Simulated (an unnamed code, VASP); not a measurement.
**One calculation of HfN, two programs**

```
Hf N
1.0
     0.00000    2.14462    2.23398
     2.14462    0.00000    2.23398
     2.14462    2.14462    0.00000
Hf N
1 1
Direct
  0.99921 0.00079 0.00079
  0.51007 0.48993 0.48993
```

Change from the starting cell: mode 4 frozen in at -0.045 Å, equal normal strain along x and y -0.0400.

Alike in both runs: task single point; functional LDA; k mesh 18 × 18 × 18; occupations gaussian, width 0.15 eV; no spin polarisation.

```csv
,VASP,unnamed code
version,VASP 6.6.1,unnamed code
potentials or method,"VASP PAW LDA potentials, release 64 (Hf_pv, N), cutoff 520 eV","scalar-relativistic, plane waves, PAW"
valence electrons in the cell,15,31
```

```tsv
	VASP	unnamed code	unnamed code less VASP
gap on the k mesh at the Fermi level (eV)	none	none	-
pressure (GPa)	30.2	31.1	+0.89
traceless stress, the component that is largest in VASP (GPa)	-21.27	-21.04	+0.227
rms of the force components (eV/Å)	0.537	0.529	-0.0086
```

LDA's correlation is that of Perdew and Zunger in VASP and of Perdew and Wang (1992) in the unnamed code. Atom by atom the forces differ by 0.009 eV/Å (rms over components). A gap of «none» marks a metal or a gap that the smearing closes. Both programs put the cell under a high pressure, so it lies far from rest at this level. VASP's potentials hold 15 valence electrons a cell and the unnamed code's 31, so a difference there can come from the potentials and not from the codes.

Neither program's run includes spin-orbit coupling.

How long it took:

|  | VASP | unnamed code |
| --- | --- | --- |
| wall time | not given | 92 s |
| run on | 1 core | 1 thread |
| processor | Intel Xeon 6975P-C (Granite Rapids) | Arm Neoverse N1 |
| launch command | `mpirun -np 1 vasp_std > vasp.out` | `dft run input.yaml --threads 1 --pin off --max-ram 2048MiB --backend cpu --events-out ev --progress --plain --runs-dir out` |

Each run was timed once on a host shared with other jobs, which can slow it. A time includes anything else that the run computed. The unnamed code was a development build.
